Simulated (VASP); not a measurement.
A run of VASP 6.6.1 is set up as follows.

The input INCAR:

```
  ALGO = Normal
  EDIFF = 1E-7
  EDIFFG = -0.001
  ENCUT = 500
  GGA = PS
  GGA_COMPAT = False
  IBRION = 2
  ISIF = 3
  ISMEAR = -1
  LASPH = True
  LCHARG = False
  LREAL = False
  LWAVE = False
  NELM = 120
  NELMIN = 4
  NSW = 80
  PREC = Accurate
  PSTRESS = 133.0
  SIGMA = 0.15
```

The input KPOINTS:

```
k-points
0
Gamma
  18 18 18
```

POSCAR

```
Ge
1.0
   -2.4519778481      2.4519778481      1.3448606226
    2.4519778481     -2.4519778481      1.3448606226
    2.4519778481      2.4519778481     -1.3448606226
Ge
2
Direct
    0.2500000000      0.7500000000      0.5000000000
    0.5000000000      0.5000000000      0.0000000000
```

Potentials or basis: VASP PAW PBE potentials, release 64 (Ge_d).

Launch:

```bash
$ cat potpaw_PBE.64/Ge_d/POTCAR > POTCAR
$ mpirun -np 1 vasp_std > vasp.out
```

(1) What does it give for the space group after relaxing (to 0.1 Å)?

(2) What does it give for the relaxed volume?

(3) Estimate the relaxed cell.

(4) Predict the band gap on the k mesh.

Results:

(1) I4_1/amd (No. 141).

(2) 16.18 Å³/atom.

(3) a = 3.723 Å, b = 3.723 Å, c = 3.723 Å, α = 97.47°, β = 97.47°, γ = 137.72°.

(4) zero (bands 14 and 15 overlap by 6.31 eV).

Caveat: the cell is relaxed towards a set pressure, so the run minimises the enthalpy, not the energy; the PAW data sets were made with another functional, which shifts forces and pressure a little.

The PBEsol cell relaxation behind this (2 atoms in its input) took 22 min of wall time on one MPI rank of virtual AMD Turin. The host was shared, so the time is rough.
